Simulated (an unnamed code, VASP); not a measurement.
**Two plane-wave programs on BaZrO3**

Contents of POSCAR:

```
BaZrO3
1.0
    3.7254805294      0.0000000000      0.0000000000
    0.0000000000      3.7254805294      0.0000000000
    0.0000000000      0.0000000000      5.2678294685
Ba Zr O
1 1 3
Direct
    0.5000000000      0.5000000000      0.5000000000
    0.0000000000      0.0000000000      0.0000000000
    0.5000000000      0.0000000000      0.0000000000
    0.0000000000      0.5000000000      0.0000000000
    0.0000000000      0.0000000000      0.5000000000
```

Contents of INCAR.step1:

```
SYSTEM = BaZrO3
ALGO = Normal ; EDIFF = 1E-4
ENCUT = 520 ; GGA = PE
ISMEAR = 0 ; LASPH = .True.
LCHARG = .False. ; LREAL = .False.
LWAVE = .True. ; NBANDS = 28
NELM = 80 ; PREC = Accurate
SIGMA = 0.05
```

INCAR.step2

```
SYSTEM = BaZrO3
ALGO = Normal ; EDIFF = 1E-7
ENCUT = 520 ; ISIF = 2
ISMEAR = 0 ; ISTART = 1
LASPH = .True. ; LCHARG = .True.
LELF = .True. ; LMIXTAU = .True.
LREAL = .False. ; LVHAR = .True.
LWAVE = .False. ; METAGGA = R2SCAN
NBANDS = 28 ; NELM = 80
PREC = Accurate ; SIGMA = 0.05
```

File KPOINTS:

```
k-points
0
Gamma
  6 6 6
  0 0 0
```

Input for the unnamed code:

```yaml
crystal:
  lattice:
    - [3.7254805294, 0.0, 0.0]
    - [0.0, 3.7254805294, 0.0]
    - [0.0, 0.0, 5.2678294685]
  atoms:
    - { symbol: Ba, position: [0.5, 0.5, 0.5] }
    - { symbol: Zr, position: [0.0, 0.0, 0.0] }
    - { symbol: O, position: [0.5, 0.0, 0.0] }
    - { symbol: O, position: [0.0, 0.5, 0.0] }
    - { symbol: O, position: [0.0, 0.0, 0.5] }
basis:
  ecutwfc: 500
kpoints:
  mp_grid: { grid: [6, 6, 6] }
hamiltonian:
  xc: r2scan
scf:
  occupations: { method: gaussian, width: 0.05 }
output:
  forces: true
  stress: true
  eigenvalues: true
```

Alike in both runs: task single point; functional r2SCAN; k mesh 6 × 6 × 6; occupations gaussian, width 0.05 eV; no spin polarisation.

```csv
,VASP,unnamed code
version,VASP 6.6.1,unnamed code
potentials or method,"VASP PAW PBE potentials, release 64 (Ba_sv, Zr_sv, O)","scalar-relativistic, plane waves, PAW"
plane-wave cutoff (eV),520,500
valence electrons in the cell,40,40
```

|  | VASP | unnamed code | unnamed code less VASP |
| --- | --- | --- | --- |
| gap on the k mesh at the Fermi level (eV) | 3.28 | 3.32 | +0.040 |
| least direct gap on the mesh (eV) | 3.28 | 3.32 | +0.040 |

VASP's potentials were made for PBE, not for r2SCAN. The functional is the same, so the differences come from potentials, cutoffs and numerics.

Spin-orbit coupling is off throughout.

Cost of the runs:

- unnamed code: 9.8 s of wall time on 1 thread of a virtual AMD Turin (Zen 5), started by `dft run input.yaml --threads 1 --pin off --max-ram 2560MiB --backend cpu --events-out ev --progress --plain --runs-dir out`.

Each time is that of a single run on a shared host, so it is rough. A run may also have computed things that aren't shown. The unnamed code was a development build.
